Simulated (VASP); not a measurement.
**SiO2: single point with r2SCAN**

Crystal: SiO2.

```
CELL_PARAMETERS angstrom
0.00000 2.34930 2.34930
2.34930 0.00000 2.34930
2.34930 2.34930 0.00000
ATOMIC_POSITIONS crystal
Si 0.00000 0.00000 0.00000
O 0.25000 0.25000 0.25000
O 0.75000 0.75000 0.75000
```

This cell differs from its parent crystal: strain +3.8%.

```json
{"Program": "VASP 6.6.1", "Task": "single point", "Functional": "r2SCAN", "Potentials or basis": "VASP PAW PBE potentials, release 64 (Si, O)", "Cutoff": "520 eV", "k mesh": "10 × 10 × 10", "Occupations": "gaussian, width 0.01 eV", "Spin": "no spin polarisation", "Dipole correction": "no", "Further INCAR settings": "ALGO = Normal; EDIFF = 1e-06; NBANDS = 15"}
```

```yaml
Pressure: -26.2 GPa
Band_gap_on_the_k_mesh: 1.40 eV (least direct gap 2.46 eV)
```

Levels at points of the mesh, in eV from the valence-band top:
| k point | band 4 | band 5 | band 6 | band 7 | band 8 | band 9 | band 10 | band 11 | band 12 | band 13 |
| --- | --- | --- | --- | --- | --- | --- | --- | --- | --- | --- |
| (0.00, 0.00, 0.00) | -5.24 | -5.24 | -2.11 | -2.11 | -2.11 | 1.40 | 6.38 | 6.38 | 6.38 | 13.36 |
| (0.50, 0.00, 0.00) | -4.79 | -4.79 | -4.79 | -3.99 | -3.99 | 5.65 | 9.77 | 10.06 | 10.06 | 14.47 |
| (0.50, 0.50, 0.00) | -7.45 | -7.45 | -0.90 | -0.90 | 0.00 | 2.46 | 7.88 | 11.25 | 12.47 | 12.47 |

Run time: 61 s on 1 thread of Intel(R) Xeon(R) Platinum 8488C (Sapphire Rapids) (shared host), peak memory 0.16 GiB.

Caveat: the cell differs from its parent crystal (strain +3.8%); the cell stands under tension; the structure was generated, so it needn't be the stable form of SiO2; the PAW data sets were made with another functional, which shifts forces and pressure a little. A k mesh can miss the band edges.
